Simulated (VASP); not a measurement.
Set up this calculation in VASP 6.6.1, as the native input.

```
Task                   : single point
Functional             : PBEsol
Potentials or basis    : VASP PAW PBE potentials, release 64 (Al, O)
Cutoff                 : 600 eV
k mesh                 : 6 × 6 × 6
Occupations            : gaussian, width 0.05 eV
Spin                   : no spin polarisation
Dipole correction      : no
Further INCAR settings : ALGO = Normal; EDIFF = 1e-06; NBANDS = 35
```

The structure of Al2O3 lies in POSCAR:

```
Al2O3
1.0
    5.6859530246     -3.3617235280      0.0000000000
    5.4785817374      2.9976626119      0.0000000000
    0.0000000000      0.0000000000      4.9408654884
Al O
4 6
Direct
    0.9926472161      0.6717424886      0.9311962135
    0.3282575114      0.0073527839      0.9311962135
    0.6717424886      0.9926472161      0.4311962135
    0.0073527839      0.3282575114      0.4311962135
    0.7811670664      0.2188329336      0.4913481659
    0.8984411295      0.6588190404      0.5869997035
    0.3411809596      0.1015588705      0.5869997035
    0.6588190404      0.8984411295      0.0869997035
    0.1015588705      0.3411809596      0.0869997035
    0.2188329336      0.7811670664      0.9913481659
```

One way to write it, as run:

INCAR

```
SYSTEM = Al2O3
  PREC = Accurate
  ENCUT = 600
  EDIFF = 1E-6
  ISMEAR = 0
  SIGMA = 0.05
  LREAL = .FALSE.
  LASPH = .TRUE.
  NELM = 120
  ALGO = Normal
  ISIF = 2
  LWAVE = .FALSE.
  LCHARG = .FALSE.
  GGA = PS
  NBANDS = 35
  GGA_COMPAT = .FALSE.
```

KPOINTS

```
Automatic mesh
0
G
  6 6 6
  0 0 0
```

Potentials or basis: VASP PAW PBE potentials, release 64 (Al, O).

Launch:

```sh
$ cat potpaw_PBE.64/Al/POTCAR potpaw_PBE.64/O/POTCAR > POTCAR
$ mpirun -np 1 vasp_std > vasp.out
```

It gave:

```json
{
  "Pressure": "-23.3 GPa",
  "Largest force": "1.694 eV/Å",
  "Band gap on the k mesh": "1.74 eV (least direct gap 1.75 eV)"
}
```

Caveat: the stress differs along the axes, from -37 to -10 GPa; the PAW data sets were made with another functional, which shifts forces and pressure a little.

Run time: 27 min on 1 thread of Intel Xeon 8259CL, with other jobs on the host, peak memory 0.6 GiB.
